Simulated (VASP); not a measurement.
Re: relaxation of cell and atoms with PBE

Crystal: Re.

```
Re
1.0
     2.75266    0.00000    0.00000
    -1.37633    2.38388    0.00000
     0.00000    0.00000    8.87310
Re
4
Direct
  0.00000 0.00000 0.00000
  0.33333 0.66667 0.25000
  0.00000 0.00000 0.50000
  0.66667 0.33333 0.75000
```

| Quantity | Value |
| --- | --- |
| Program | VASP 6.6.1 |
| Task | relaxation of cell and atoms |
| Functional | PBE |
| Potentials or basis | VASP PAW PBE potentials, release 64 (Re) |
| Cutoff | 600 eV |
| k mesh | 18 × 18 × 6 |
| Occupations | gaussian, width 0.1 eV |
| Spin | no spin polarisation |
| Target pressure | 10 GPa |
| Dipole correction | no |
| Further INCAR settings | ALGO = Normal; EDIFF = 1e-07; IBRION = 2; EDIFFG = -0.008; NSW = 70; ISIF = 3 |

The relaxed volume is 14.55 Å³/atom, the relaxed cell is a = 2.752 Å, b = 2.752 Å, c = 8.872 Å, α = 90.00°, β = 90.00°, γ = 120.00° and the space group after relaxing (to 0.1 Å) is P6_3/mmc (No. 194). The energy change on relaxing (the run minimises the enthalpy) is +0.3 meV/atom, the ionic steps are 3 and the pressure after relaxing is 10.0 GPa.

The path:
| step | energy change (eV) | largest force (eV/Å) | pressure (GPa) | volume (Å³) |
| --- | --- | --- | --- | --- |
| 1 | 0.0000 | 0.0000 | 9.89 | 58.23 |
| 2 | 0.0055 | 0.0000 | 10.50 | 58.14 |
| 3 | 0.0012 | 0.0000 | 10.02 | 58.21 |

Final structure:
```xyz
4
Lattice="2.7524 0.0000 0.0000 -1.3762 2.3836 0.0000 0.0000 0.0000 8.8720" Properties=species:S:1:pos:R:3 pbc="T T T"
Re    0.0000    0.0000    0.0000
Re    0.0000    1.5891    2.2180
Re    0.0000    0.0000    4.4360
Re    1.3762    0.7945    6.6540
```

Levels at points of the mesh, in eV from the Fermi level:
```
           k point  band 10  band 11  band 12  band 13  band 14  band 15  band 16  band 17  band 18
(0.00, 0.00, 0.00)    -1.97    -1.66    -1.27    -1.27    -1.16    -1.16     0.55     0.62     0.62
(0.50, 0.00, 0.00)    -2.11    -0.83     0.29     0.29     1.16     2.15     3.95     3.98     4.12
(0.00, 0.00, 0.50)    -1.80    -1.50    -1.50    -1.50    -1.50    -1.10    -1.10     1.17     1.17
(0.50, 0.00, 0.50)    -1.48    -0.67    -0.67     0.29     0.29     2.74     2.74     4.01     4.01
```

It took 9 min on 1 thread of Intel(R) Xeon(R) 6975P-C (Granite Rapids), on a shared host, peak memory 0.32 GiB.

Caveat: the cell is relaxed towards a set pressure, so the run minimises the enthalpy, not the energy; the highest band is partly filled, so the run has too few bands; spin-orbit coupling is left out, which moves the levels of the heavy elements.
